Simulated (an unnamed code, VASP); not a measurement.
## One calculation of HfO2, two programs

```
Hf O
1.0
     3.55802    0.00000    0.00000
     0.00000    3.55802    0.00000
     0.00000    0.00000    5.17186
Hf O
2 4
Cartesian
  0.0000 0.0000 0.0000
  1.7790 1.7790 2.5859
  0.0000 1.7790 1.0199
  1.7790 0.0000 1.5660
  1.7790 0.0000 4.1519
  0.0000 1.7790 3.6059
```

Alike in both runs: functional r2SCAN; k mesh 8 × 8 × 6; no spin polarisation.

|  | VASP | unnamed code |
| --- | --- | --- |
| version | VASP 6.6.1 | unnamed code |
| potentials or method | VASP PAW PBE potentials, release 64 (Hf_pv, O) | unnamed-code PAW |
| plane-wave cutoff (eV) | 520 | 500 |
| occupations | gaussian, width 0.01 eV | fixed |
| valence electrons in the cell | 44 | 76 |
| task | single point | band structure |

|  | VASP | unnamed code | unnamed code less VASP |
| --- | --- | --- | --- |
| gap on the k mesh at the Fermi level (eV) | 5.29 | 5.31 | +0.020 |
| least direct gap on the mesh (eV) | 5.37 | 5.39 | +0.012 |
| pressure (GPa) | 0.4 | 4.1 | +3.69 |
| traceless stress, the component that is largest in VASP (GPa) | -0.26 | -0.40 | -0.148 |
| rms of the force components (eV/Å) | 0.001 | 0.030 | +0.0285 |

VASP's potentials were made for PBE, not for r2SCAN. Atom by atom the forces differ by 0.031 eV/Å (rms over components). VASP's potentials hold 44 valence electrons a cell and the unnamed code's 76, so a difference there can come from the potentials and not from the codes.

Neither program's run includes spin-orbit coupling.

How long it took:

- unnamed code: 9.3 s of wall time on 2 threads of an AMD EPYC 7R13 (Zen 3), started by `dft run input.yaml --threads 2 --pin off --max-ram 29491MiB --backend cpu --events-out ev --progress --plain --runs-dir out`.

Each run was timed once on a host shared with other jobs, which can slow it. A run may also have computed things that aren't shown. The unnamed code was a development build.
